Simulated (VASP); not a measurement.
# La in VASP: single point with PBE

Aim: the single point of La with PBE.

Everything below comes from runs of VASP 6.6.1. Logs are shortened: lines on timing, memory, paths and dates and some standing lists are left out, and cuts for length are marked.

## Step 1: The cell of the first run

The cell holds a sublattice, 2 atoms: a = 4.199 Å, b = 5.332 Å, c = 4.664 Å, α = 90.00°, β = 90.00°, γ = 90.00°.

## Step 2: Single point, PBE

INCAR

```
ALGO = Normal
EDIFF = 1E-6
ENCUT = 400
GGA = PE
GGA_COMPAT = False
ISIF = 2
ISMEAR = 0
LASPH = True
LCHARG = False
LMAXMIX = 6
LREAL = False
LWAVE = False
NBANDS = 18
NELM = 200
PREC = Accurate
SIGMA = 0.1
```

KPOINTS

```
k-points
0
Gamma
  6 6 6
```

POSCAR

```
La
1.0
    4.1986850000      0.0000000000      0.0000000000
    0.0000000000      5.3324950000      0.0000000000
    0.0000000000      0.0000000000      4.6639320000
La
2
Direct
    0.5000000000      0.0000000000      0.7244610000
    0.0000000000      0.5000000000      0.2755390000
```

Potentials or basis: VASP PAW PBE potentials, release 64 (La).

On the command line:

```sh
cat potpaw_PBE.64/La/POTCAR > POTCAR
mpirun -np 1 vasp_std > vasp.out
```

OUTCAR:

```text
EDIFF = 1E-6
   ENCUT = 400
   GGA = PE
   ISIF = 2
   ISMEAR = 0
   LASPH = True
   LREAL = False
   NELM = 200
   PREC = Accurate

 ion  position               nearest neighbor table
   1  0.500  0.000  0.724-
   2  0.000  0.500  0.276-

  LATTYP: Found a simple orthorhombic cell.
 ALAT       =     4.1986850000
 B/A-ratio  =     1.1108077886
 C/A-ratio  =     1.2700393099

  Lattice vectors:

 A1 = (  -4.1986850000,   0.0000000000,   0.0000000000)
 A2 = (   0.0000000000,   0.0000000000,   4.6639320000)
 A3 = (   0.0000000000,   5.3324950000,   0.0000000000)

Analysis of symmetry for initial positions (statically):
=====================================================================
 Subroutine PRICEL returns:
 Original cell was already a primitive cell.

 Routine SETGRP: Setting up the symmetry group for a
 simple orthorhombic supercell.

 Subroutine GETGRP returns: Found  8 space group operations
 (whereof  4 operations were pure point group operations)
 out of a pool of  8 trial point group operations.

The static configuration has the point symmetry C_2v.
 The point group associated with its full space group is D_2h.

Analysis of symmetry for dynamics (positions and initial velocities):
=====================================================================
 Subroutine PRICEL returns:
 Original cell was already a primitive cell.

 Routine SETGRP: Setting up the symmetry group for a
 simple orthorhombic supercell.

 Subroutine GETGRP returns: Found  8 space group operations
 (whereof  4 operations were pure point group operations)
 out of a pool of  8 trial point group operations.

The dynamic configuration has the point symmetry C_2v.
 The point group associated with its full space group is D_2h.

 Subroutine INISYM returns: Found  8 space group operations
 (whereof  4 operations are pure point group operations),
 and found     1 'primitive' translations

----------------------------------------------------------------------------------------

                                     Primitive cell

  volume of cell :     104.4230

  direct lattice vectors                    reciprocal lattice vectors
     4.198685000  0.000000000  0.000000000     0.238169808  0.000000000  0.000000000
     0.000000000  5.332495000  0.000000000     0.000000000  0.187529477  0.000000000
     0.000000000  0.000000000  4.663932000     0.000000000  0.000000000  0.214411359

  length of vectors
     4.198685000  5.332495000  4.663932000     0.238169808  0.187529477  0.214411359

  position of ions in fractional coordinates (direct lattice)
     0.500000000  0.000000000  0.724461000
     0.000000000  0.500000000  0.275539000

  ion indices of the primitive-cell ions
   primitive index   ion index
                 1           1
                 2           2

----------------------------------------------------------------------------------------

 KPOINTS: k-points

Automatic generation of k-mesh.
 Grid dimensions read from file:
 generate k-points for:    6    6    6

 Generating k-lattice:

  Cartesian coordinates                     Fractional coordinates (reciprocal lattice)
     0.039694968  0.000000000  0.000000000     0.166666667  0.000000000  0.000000000
     0.000000000  0.031254913  0.000000000     0.000000000  0.166666667  0.000000000
     0.000000000  0.000000000  0.035735227     0.000000000  0.000000000  0.166666667

  Length of vectors
     0.039694968  0.031254913  0.035735227

  Shift w.r.t. Gamma in fractional coordinates (k-lattice)
     0.000000000  0.000000000  0.000000000

 Subroutine IBZKPT returns following result:
 ===========================================

 Found     64 irreducible k-points:

 Following reciprocal coordinates:
            Coordinates               Weight
  0.000000  0.000000  0.000000      1.000000
  0.166667  0.000000  0.000000      2.000000
  0.333333  0.000000  0.000000      2.000000
  0.500000  0.000000  0.000000      1.000000
  0.000000  0.166667  0.000000      2.000000
  0.166667  0.166667  0.000000      4.000000
[... 16 lines left out ...]
  0.333333  0.166667  0.166667      8.000000
  0.500000  0.166667  0.166667      4.000000
 [... further k-points ...]
   k-points           NKPTS =     64   k-points in BZ     NKDIM =     64   number of bands    NBANDS=     18
   number of dos      NEDOS =    301   number of ions     NIONS =      2
   total plane-waves  NPLWV =  30240
   dimension x,y,z NGX =    28 NGY =   36 NGZ =   30
   dimension x,y,z NGXF=    56 NGYF=   72 NGZF=   60
   ions per type =               2
   NGX,Y,Z   is equivalent  to a cutoff of  11.09, 11.22, 10.69 a.u.
   NGXF,Y,Z  is equivalent  to a cutoff of  22.17, 22.45, 21.39 a.u.
 SYSTEM =  unknown system
   PREC   = accura    normal or accurate (medium, high low for compatibility)
   ISTART =      0    job   : 0-new  1-cont  2-samecut
   ICHARG =      2    charge: 1-file 2-atom 10-const
   ISPIN  =      1    spin polarized calculation?
   LNONCOLLINEAR =      F non collinear calculations
   LSORBIT =      F    spin-orbit coupling
   LASPH  =      T    aspherical Exc in radial PAW
   ENCUT  =  400.0 eV  29.40 Ry    5.42 a.u.   6.85  8.70  7.61*2*pi/ulx,y,z
   NELM   =    200;   NELMIN=  2; NELMDL= -5     # of ELM steps
   EDIFF  = 0.1E-05   stopping-criterion for ELM
   LREAL  =      F    real-space projection
   EDIFFG = 0.1E-04   stopping-criterion for IOM
   NSW    =      0    number of steps for IOM
   IBRION =     -1    ionic relax: 0-MD 1-quasi-New 2-CG
   NFREE  =      0    steps in history (QN), initial steepest desc. (CG)
   ISIF   =      2    stress and relaxation
   ISYM   =      2    0-nonsym 1-usesym 2-fastsym
   POTIM  = 0.5000    time-step for ionic-motion
   TEBEG  =    0.0;   TEEND  =   0.0 temperature during run
   PSTRESS=    0.0 pullay stress
   NELECT =      22.0000    total number of electrons
   NUPDOWN=      -1.0000    fix difference up-down
   EMIN   =  10.00;   EMAX   =-10.00  energy-range for DOS
   EFERMI =   0.00;   METHOD = LEGACY
   ISMEAR =     0;   SIGMA  =   0.10  broadening in eV -4-tet -1-fermi 0-gaus
   EFERMI_NEDOS =   21; number of points for ismear=-14 and -15
   IALGO  =     38    algorithm
   IMIX   =      4    mixing-type and parameters
     AMIX     =   0.40;   BMIX     =  1.00
     AMIX_MAG =   1.60;   BMIX_MAG =  1.00
  volume/ion in A,a.u.               =      52.21       352.34
  Fermi-wavevector in a.u.,A,eV,Ry     =   0.974130  1.840839 12.910975  0.948930
  Thomas-Fermi vector in A             =   2.104565
   LORBIT       =      0    0 simple, 1 ext, 2 COOP (PROOUT), +10 PAW based schemes
   GGA     = PE    functional components
   LHFCALC =     F    Hartree Fock is set to
   AEXX    =    0.0000 exact exchange contribution
   IVDW    =     0    specifies the selected vdW correction
   LEPSILON=     F    determine dielectric tensor
   LRPA    =     F    only Hartree local field effects (RPA)
 non-spin polarized calculation
 Gauss-broadening in eV      SIGMA  =   0.10
  energy-cutoff  :      400.00
  volume of cell :      104.42
 maximum number of plane-waves:      1920
 NGX is ok and might be reduce to    28
   NGX = 13   NGY = 17   NGZ = 15

 number of electron      21.9999996 magnetization

 Free energy of the ion-electron system (eV)
  ---------------------------------------------------
  ext. energy  EPLUGINS =         0.00000000
  ---------------------------------------------------
  free energy    TOTEN  =        -9.01415850 eV

  energy without entropy =       -8.98174331  energy(sigma->0) =       -8.99795090

 E-fermi :   5.0393     XC(G=0):  -8.2686

 val. band max:        5.0381396480   @ k =   0.3333   0.5000   0.5000
 cond. band min:       5.0412688323   @ k =   0.3333   0.3333   0.3333
 fundamental gap:      0.0031291843
 Fermi energy:         5.0392647664

 k-point     1 :       0.0000    0.0000    0.0000
  band No.  band energies     occupation
      1     -28.4810      2.00000
      2     -28.3988      2.00000
      3     -12.2943      2.00000
      4     -12.1720      2.00000
      5     -12.0381      2.00000
      6     -11.8897      2.00000
[... 10 lines left out ...]
     17       6.1095      0.00000
     18       6.1223      0.00000

 k-point     2 :       0.1667    0.0000    0.0000
  band No.  band energies     occupation
      1     -28.4718      2.00000
      2     -28.4005      2.00000
      3     -12.2596      2.00000
      4     -12.1505      2.00000
      5     -12.0902      2.00000
      6     -11.8992      2.00000
[... 10 lines left out ...]
     17       6.0702      0.00000
     18       6.1009      0.00000

 k-point     3 :       0.3333    0.0000    0.0000
  band No.  band energies     occupation
      1     -28.4493      2.00000
      2     -28.4080      2.00000
      3     -12.1791      2.00000
      4     -12.1680      2.00000
      5     -12.1199      2.00000
      6     -12.0253      2.00000
[... 10 lines left out ...]
     17       5.9965      0.00000
     18       6.0380      0.00000

 k-point     4 :       0.5000    0.0000    0.0000
  band No.  band energies     occupation
      1     -28.4249      2.00000
      2     -28.4249      2.00000
      3     -12.1917      2.00000
      4     -12.1917      2.00000
      5     -12.0509      2.00000
      6     -12.0509      2.00000
[... 375 lines left out ...]
      4     -12.1553      2.00000
      5     -12.0581      2.00000
      6     -11.9909      2.00000
[... 10 lines left out ...]
     17       6.1118      0.00000
     18       6.1275      0.00000

 k-point    23 :       0.3333    0.1667    0.1667
  band No.  band energies     occupation
      1     -28.4435      2.00000
      2     -28.4118      2.00000
      3     -12.2436      2.00000
      4     -12.1766      2.00000
      5     -12.1327      2.00000
      6     -12.0008      2.00000
[... 10 lines left out ...]
     17       6.0731      0.00000
     18       6.0982      0.00000

 k-point    24 :       0.5000    0.1667    0.1667
  band No.  band energies     occupation
      1     -28.4239      2.00000
      2     -28.4239      2.00000
      3     -12.2576      2.00000
      4     -12.2576      2.00000
      5     -12.0418      2.00000
      6     -12.0418      2.00000
[... 10 lines left out ...]
     17       6.0927      0.00000
     18       6.1454      0.00000

 [... further k-points ...]

------------------------ aborting loop because EDIFF is reached ----------------------------------------

  FORCE on cell =-STRESS in cart. coord.  units (eV):
  Direction    XX          YY          ZZ          XY          YZ          ZX
  --------------------------------------------------------------------------------------
  -------------------------------------------------------------------------------------
  Total       -3.2649287     -2.9539424     -4.3240012      0.0000000      0.0000000      0.0000000
  in kB      -50.0943015    -45.3227902    -66.3438133      0.0000000      0.0000000      0.0000000
  external PRESSURE =     -53.9203016 kB  Pullay stress =       0.0000000 kB

 VOLUME and BASIS-vectors are now :
 -----------------------------------------------------------------------------
  energy-cutoff  :      400.00
  volume of cell :      104.42
      direct lattice vectors                 reciprocal lattice vectors
     4.198685000  0.000000000  0.000000000     0.238169808  0.000000000  0.000000000
     0.000000000  5.332495000  0.000000000     0.000000000  0.187529477  0.000000000
     0.000000000  0.000000000  4.663932000     0.000000000  0.000000000  0.214411359

 POSITION                                       TOTAL-FORCE (eV/Angst)
 -----------------------------------------------------------------------------------
      2.09934      0.00000      3.37884         0.000000      0.000000      0.180595
      0.00000      2.66625      1.28510         0.000000      0.000000     -0.180595
 -----------------------------------------------------------------------------------
    total drift:                               -0.000000      0.000000      0.000000

  FREE ENERGIE OF THE ION-ELECTRON SYSTEM (eV)
  ---------------------------------------------------
  free  energy   TOTEN  =        -9.0141584959 eV

  energy  without entropy=       -8.9817433126  energy(sigma->0) =       -8.99795090
```

It took 69 s on 1 thread of Intel Xeon Platinum 8259CL at 2.50GHz (Skylake/Cascade Lake), shared host; peak memory 0.23 GiB.

What came out:

```yaml
Free_energy: -9.0142 eV
Pressure: -5.4 GPa
Largest_force: 0.181 eV/Å
Band_gap_on_the_k_mesh: zero (bands 11 and 12 overlap by 1.28 eV)
```

Forces on the atoms (eV/Å):
```
La   0.000  0.000  0.181
La   0.000  0.000 -0.181
```

Stress tensor (GPa, compression positive):
```
-5.01  0.00  0.00
 0.00 -4.53  0.00
 0.00  0.00 -6.63
```

Caveat: spin-orbit coupling is left out, which moves the levels of the heavy elements.
